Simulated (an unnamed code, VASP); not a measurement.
# I in VASP and in the unnamed code

Contents of INCAR:

```
SYSTEM = I
ALGO     = Normal         ! electronic algorithm
EDIFF    = 1E-6           ! SCF threshold, eV
ENCUT    = 520            ! plane-wave cutoff, eV
GGA      = PS             ! functional
ISIF     = 2              ! what is computed and relaxed
ISMEAR   = 0              ! smearing method
ISPIN    = 2              ! spin polarisation
ISYM     = 0            
LASPH    = .TRUE.         ! aspherical terms in the spheres
LCHARG   = .FALSE.        ! write CHGCAR
LORBIT   = 11             ! projections on sites
LREAL    = .FALSE.        ! projectors in reciprocal space
LWAVE    = .FALSE.        ! write WAVECAR
MAGMOM   = 1              ! initial moments
NBANDS   = 14             ! bands
NELM     = 150            ! most SCF steps
PREC     = Accurate       ! precision mode
SIGMA    = 0.005          ! smearing width, eV
```

KPOINTS

```
k-points
0
G
  1 1 1
  0 0 0
```

File POSCAR:

```
I
1.0
   15.0000000000      0.0000000000      0.0000000000
    0.0000000000     15.5000000000      0.0000000000
    0.0000000000      0.0000000000     16.0000000000
I
1
Direct
    0.5000000000      0.5000000000      0.5000000000
```

Input for the unnamed code:

```yaml
crystal:
  lattice:
    - [15.0, 0.0, 0.0]
    - [0.0, 15.5, 0.0]
    - [0.0, 0.0, 16.0]
  atoms:
    - { symbol: I, position: [0.5, 0.5, 0.5], spin: 1.0 }
  symmetry: { detect: false }
basis:
  ecutwfc: 420
kpoints:
  mp_grid: { grid: [1, 1, 1] }
hamiltonian:
  xc: pbesol
scf:
  occupations: { method: gaussian, width: 0.005 }
output:
  forces: true
  eigenvalues: true
  populations: true
magnetization:
  spin_polarized: true
```

Alike in both runs: task single point; functional PBEsol; k mesh 1 × 1 × 1; occupations gaussian, width 0.005 eV; collinear spin.

```csv
,VASP,unnamed code
version,VASP 6.6.1,unnamed code
potentials or method,"VASP PAW PBE potentials, release 64 (I), cutoff 520 eV","scalar-relativistic, plane waves, PAW"
valence electrons in the cell,7,17
```

VASP gave:

- net moment per atom (μB): 1.00
- size of the moment on the site where the two differ most (μB): 0.56

**Question.** Estimate the unnamed code's values.

**Answer.** net moment per atom (μB): 1.00; size of the moment on the site where the two differ most (μB): 1.00.

VASP's potentials were made for PBE, not for PBEsol. Site moments also hang on the region over which each program counts them. VASP's potentials hold 7 valence electrons a cell and the unnamed code's 17, so a difference there can come from the potentials and not from the codes. The unnamed code's warnings: open shared shell at semilocal close.

Neither program's run includes spin-orbit coupling.
